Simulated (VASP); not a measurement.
# InP (F-43m) in VASP: relaxation of cell and atoms with PBE

Aim: the relaxation of cell and atoms of InP with PBE.

Everything below comes from runs of VASP 6.6.1. Logs are shortened: lines on timing, memory, paths and dates and some standing lists are left out, and cuts for length are marked.

### 1 The cell of the first run

It takes space group F-43m (No. 216, cubic). Conventional cell: a = 5.960 Å, b = 5.960 Å, c = 5.960 Å, α = 90.00°, β = 90.00°, γ = 90.00°. Within 3.4 Å of In (site symmetry -43m) lie 4 P at 2.58 Å. Within 3.4 Å of P (site symmetry -43m) lie 4 In at 2.58 Å.

### 2 Relaxation of cell and atoms, PBE

The input, INCAR:

```
  ALGO = Normal
  EDIFF = 1E-7
  EDIFFG = -0.002
  ENCUT = 500
  GGA = PE
  GGA_COMPAT = False
  IBRION = 2
  ISIF = 3
  ISMEAR = 0
  LASPH = True
  LCHARG = False
  LREAL = False
  LWAVE = False
  NELM = 120
  NELMIN = 4
  NSW = 100
  PREC = Accurate
  SIGMA = 0.02
```

The input, KPOINTS:

```
k-points
0
Gamma
  10 10 10
```

The input, POSCAR:

```
InP
1.0
    0.0000000000      2.9799785036      2.9799785036
    2.9799785036      0.0000000000      2.9799785036
    2.9799785036      2.9799785036      0.0000000000
In P
1 1
Direct
    0.0000000000      0.0000000000      0.0000000000
    0.2500000000      0.2500000000      0.2500000000
```

Potentials or basis: VASP PAW PBE potentials, release 64 (In_d, P).

Started as:

```
$ cat potpaw_PBE.64/In_d/POTCAR potpaw_PBE.64/P/POTCAR > POTCAR
$ mpirun -np 1 vasp_std > vasp.out
```

OUTCAR:

```text
EDIFF = 1E-7
   EDIFFG = -0.002
   ENCUT = 500
   GGA = PE
   IBRION = 2
   ISIF = 3
   ISMEAR = 0
   LASPH = True
   LREAL = False
   NELM = 120
   NELMIN = 4
   NSW = 100
   PREC = Accurate

 ion  position               nearest neighbor table
   1  0.000  0.000  0.000-   2 2.58   2 2.58   2 2.58   2 2.58
   2  0.250  0.250  0.250-   1 2.58   1 2.58   1 2.58   1 2.58

  LATTYP: Found a face centered cubic cell.
 ALAT       =     5.9599570072

  Lattice vectors:

 A1 = (   0.0000000000,   2.9799785036,   2.9799785036)
 A2 = (   2.9799785036,   0.0000000000,   2.9799785036)
 A3 = (   2.9799785036,   2.9799785036,   0.0000000000)

Analysis of symmetry for initial positions (statically):
=====================================================================
 Subroutine PRICEL returns:
 Original cell was already a primitive cell.

 Routine SETGRP: Setting up the symmetry group for a
 face centered cubic supercell.

 Subroutine GETGRP returns: Found 24 space group operations
 (whereof 24 operations were pure point group operations)
 out of a pool of 48 trial point group operations.

The static configuration has the point symmetry T_d .

Analysis of symmetry for dynamics (positions and initial velocities):
=====================================================================
 Subroutine PRICEL returns:
 Original cell was already a primitive cell.

 Routine SETGRP: Setting up the symmetry group for a
 face centered cubic supercell.

 Subroutine GETGRP returns: Found 24 space group operations
 (whereof 24 operations were pure point group operations)
 out of a pool of 48 trial point group operations.

The dynamic configuration has the point symmetry T_d .

 Subroutine INISYM returns: Found 24 space group operations
 (whereof 24 operations are pure point group operations),
 and found     1 'primitive' translations

----------------------------------------------------------------------------------------

                                     Primitive cell

  volume of cell :      52.9260

  direct lattice vectors                    reciprocal lattice vectors
     0.000000000  2.979978504  2.979978504    -0.167786445  0.167786445  0.167786445
     2.979978504  0.000000000  2.979978504     0.167786445 -0.167786445  0.167786445
     2.979978504  2.979978504  0.000000000     0.167786445  0.167786445 -0.167786445

  length of vectors
     4.214326015  4.214326015  4.214326015     0.290614648  0.290614648  0.290614648

  position of ions in fractional coordinates (direct lattice)
     0.000000000  0.000000000  0.000000000
     0.250000000  0.250000000  0.250000000

  ion indices of the primitive-cell ions
   primitive index   ion index
                 1           1
                 2           2

----------------------------------------------------------------------------------------

 KPOINTS: k-points

Automatic generation of k-mesh.
 Grid dimensions read from file:
 generate k-points for:   10   10   10

 Generating k-lattice:

  Cartesian coordinates                     Fractional coordinates (reciprocal lattice)
    -0.016778645  0.016778645  0.016778645     0.100000000  0.000000000  0.000000000
     0.016778645 -0.016778645  0.016778645     0.000000000  0.100000000  0.000000000
     0.016778645  0.016778645 -0.016778645     0.000000000  0.000000000  0.100000000

  Length of vectors
     0.029061465  0.029061465  0.029061465

  Shift w.r.t. Gamma in fractional coordinates (k-lattice)
     0.000000000  0.000000000  0.000000000

 Subroutine IBZKPT returns following result:
 ===========================================

 Found     47 irreducible k-points:

 Following reciprocal coordinates:
            Coordinates               Weight
  0.000000  0.000000  0.000000      1.000000
  0.100000  0.000000  0.000000      8.000000
  0.200000  0.000000  0.000000      8.000000
  0.300000  0.000000  0.000000      8.000000
  0.400000  0.000000  0.000000      8.000000
  0.500000  0.000000  0.000000      4.000000
[... 16 lines left out ...]
  0.300000  0.300000  0.000000      6.000000
  0.400000  0.300000  0.000000     24.000000
 [... further k-points ...]
   k-points           NKPTS =     47   k-points in BZ     NKDIM =     47   number of bands    NBANDS=     13
   number of dos      NEDOS =    301   number of ions     NIONS =      2
   total plane-waves  NPLWV =  32768
   dimension x,y,z NGX =    32 NGY =   32 NGZ =   32
   dimension x,y,z NGXF=    64 NGYF=   64 NGZF=   64
   ions per type =               1   1
   NGX,Y,Z   is equivalent  to a cutoff of  12.62, 12.62, 12.62 a.u.
   NGXF,Y,Z  is equivalent  to a cutoff of  25.25, 25.25, 25.25 a.u.
 SYSTEM =  unknown system
   PREC   = accura    normal or accurate (medium, high low for compatibility)
   ISTART =      0    job   : 0-new  1-cont  2-samecut
   ICHARG =      2    charge: 1-file 2-atom 10-const
   ISPIN  =      1    spin polarized calculation?
   LNONCOLLINEAR =      F non collinear calculations
   LSORBIT =      F    spin-orbit coupling
   LASPH  =      T    aspherical Exc in radial PAW
   ENCUT  =  500.0 eV  36.75 Ry    6.06 a.u.   7.68  7.68  7.68*2*pi/ulx,y,z
   NELM   =    120;   NELMIN=  4; NELMDL= -5     # of ELM steps
   EDIFF  = 0.1E-06   stopping-criterion for ELM
   LREAL  =      F    real-space projection
   EDIFFG = -.2E-02   stopping-criterion for IOM
   NSW    =    100    number of steps for IOM
   IBRION =      2    ionic relax: 0-MD 1-quasi-New 2-CG
   NFREE  =      1    steps in history (QN), initial steepest desc. (CG)
   ISIF   =      3    stress and relaxation
   ISYM   =      2    0-nonsym 1-usesym 2-fastsym
   POTIM  = 0.5000    time-step for ionic-motion
   TEBEG  =    0.0;   TEEND  =   0.0 temperature during run
   PSTRESS=    0.0 pullay stress
   NELECT =      18.0000    total number of electrons
   NUPDOWN=      -1.0000    fix difference up-down
   EMIN   =  10.00;   EMAX   =-10.00  energy-range for DOS
   EFERMI =   0.00;   METHOD = LEGACY
   ISMEAR =     0;   SIGMA  =   0.02  broadening in eV -4-tet -1-fermi 0-gaus
   EFERMI_NEDOS =   21; number of points for ismear=-14 and -15
   IALGO  =     38    algorithm
   IMIX   =      4    mixing-type and parameters
     AMIX     =   0.40;   BMIX     =  1.00
     AMIX_MAG =   1.60;   BMIX_MAG =  1.00
  volume/ion in A,a.u.               =      26.46       178.58
  Fermi-wavevector in a.u.,A,eV,Ry     =   1.142727  2.159441 17.766832  1.305825
  Thomas-Fermi vector in A             =   2.279424
   LORBIT       =      0    0 simple, 1 ext, 2 COOP (PROOUT), +10 PAW based schemes
   GGA     = PE    functional components
   LHFCALC =     F    Hartree Fock is set to
   AEXX    =    0.0000 exact exchange contribution
   IVDW    =     0    specifies the selected vdW correction
   LEPSILON=     F    determine dielectric tensor
   LRPA    =     F    only Hartree local field effects (RPA)
 conjugate gradient relaxation of ions
 non-spin polarized calculation
 Gauss-broadening in eV      SIGMA  =   0.02
  energy-cutoff  :      500.00
  volume of cell :       52.93
 maximum number of plane-waves:      1363
   NGX = 15   NGY = 15   NGZ = 15

--------------------------------------- Ionic step        1  -------------------------------------------

 number of electron      18.0000005 magnetization

 Free energy of the ion-electron system (eV)
  ---------------------------------------------------
  ext. energy  EPLUGINS =         0.00000000
  ---------------------------------------------------
  free energy    TOTEN  =        -8.40804532 eV

  energy without entropy =       -8.40804532  energy(sigma->0) =       -8.40804532

------------------------ aborting loop because EDIFF is reached ----------------------------------------

  FORCE on cell =-STRESS in cart. coord.  units (eV):
  Direction    XX          YY          ZZ          XY          YZ          ZX
  --------------------------------------------------------------------------------------
  -------------------------------------------------------------------------------------
  Total       -0.0179597     -0.0179597     -0.0179597      0.0000000      0.0000000     -0.0000000
  in kB       -0.5436758     -0.5436758     -0.5436758      0.0000000      0.0000000     -0.0000000
  external PRESSURE =      -0.5436758 kB  Pullay stress =       0.0000000 kB
[... 57 lines left out ...]
  energy  without entropy=       -8.4080549072  energy(sigma->0) =       -8.40805491

--------------------------------------- Ionic step        3  -------------------------------------------

 number of electron      18.0000005 magnetization

 Free energy of the ion-electron system (eV)
  ---------------------------------------------------
  ext. energy  EPLUGINS =         0.00000000
  ---------------------------------------------------
  free energy    TOTEN  =        -8.40805563 eV

  energy without entropy =       -8.40805563  energy(sigma->0) =       -8.40805563

 E-fermi :   4.7646     XC(G=0):  -9.0666

 val. band max:        4.6647886681   @ k =   0.0000   0.0000   0.0000
 cond. band min:       5.1084745764   @ k =   0.0000   0.0000   0.0000
 fundamental gap:      0.4436859083
 Fermi energy:         4.7646475865

 k-point     1 :       0.0000    0.0000    0.0000
  band No.  band energies     occupation
      1      -9.4312      2.00000
      2      -9.4312      2.00000
      3      -9.4312      2.00000
      4      -9.3023      2.00000
      5      -9.3023      2.00000
      6      -6.5270      2.00000
      7       4.6648      2.00000
      8       4.6648      2.00000
      9       4.6648      2.00000
     10       5.1085      0.00000
     11       8.7545      0.00000
     12       8.7545      0.00000
     13       8.7545      0.00000
[... 353 lines left out ...]
 k-point    24 :       0.4000    0.3000    0.0000
  band No.  band energies     occupation
      1      -9.5559      2.00000
      2      -9.3667      2.00000
      3      -9.3640      2.00000
      4      -9.3307      2.00000
      5      -9.2798      2.00000
      6      -4.9914      2.00000
      7       0.0513      2.00000
      8       2.6319      2.00000
      9       2.8801      2.00000
     10       6.9628      0.00000
     11       7.6501      0.00000
     12      11.3747      0.00000
     13      12.0114      0.00000

 [... further k-points ...]
[... 5 lines left out ...]
  --------------------------------------------------------------------------------------
  -------------------------------------------------------------------------------------
  Total        0.0008915      0.0008915      0.0008915      0.0000000      0.0000000      0.0000000
  in kB        0.0270162      0.0270162      0.0270162      0.0000000      0.0000000      0.0000000
  external PRESSURE =       0.0270162 kB  Pullay stress =       0.0000000 kB
[... 17 lines left out ...]
  FREE ENERGIE OF THE ION-ELECTRON SYSTEM (eV)
  ---------------------------------------------------
  free  energy   TOTEN  =        -8.4080556330 eV

  energy  without entropy=       -8.4080556330  energy(sigma->0) =       -8.40805563

 reached required accuracy - stopping structural energy minimisation
```

Run time: 43 s. Hardware: 1 thread of Intel Xeon 8481C, shared host; peak memory 0.2 GiB.

What came out:

```yaml
Free_energy: -8.4081 eV
Relaxed_volume: 26.44 Å³/atom
Relaxed_cell: a = 4.213 Å, b = 4.213 Å, c = 4.213 Å, α = 60.00°, β = 60.00°, γ = 60.00°
Space_group_after_relaxing_to_0.1_Å: F-43m (No. 216)
Energy_gained_by_relaxing: 0.0 meV/atom
Ionic_steps: 3
Pressure_after_relaxing: 0.0 GPa
Band_gap_on_the_k_mesh: 0.44 eV
```

Final structure:
```xyz
2
Lattice="0.0000 2.9790 2.9790 2.9790 0.0000 2.9790 2.9790 2.9790 0.0000" Properties=species:S:1:pos:R:3 pbc="T T T"
In    0.0000    0.0000    0.0000
P     1.4895    1.4895    1.4895
```

Levels at points of the mesh, in eV from the valence-band top:
| k point | band 7 | band 8 | band 9 | band 10 | band 11 | band 12 |
| --- | --- | --- | --- | --- | --- | --- |
| (0.00, 0.00, 0.00) | 0.00 | 0.00 | 0.00 | 0.44 | 4.09 | 4.09 |
| (0.50, 0.00, 0.00) | -5.48 | -0.90 | -0.90 | 1.38 | 4.80 | 4.80 |
| (0.50, 0.50, 0.00) | -5.54 | -2.16 | -2.16 | 1.85 | 2.26 | 8.91 |

Caveat: semilocal functionals underestimate gaps, and a narrow one can read as zero; spin-orbit coupling is left out, which moves the levels of the heavy elements.
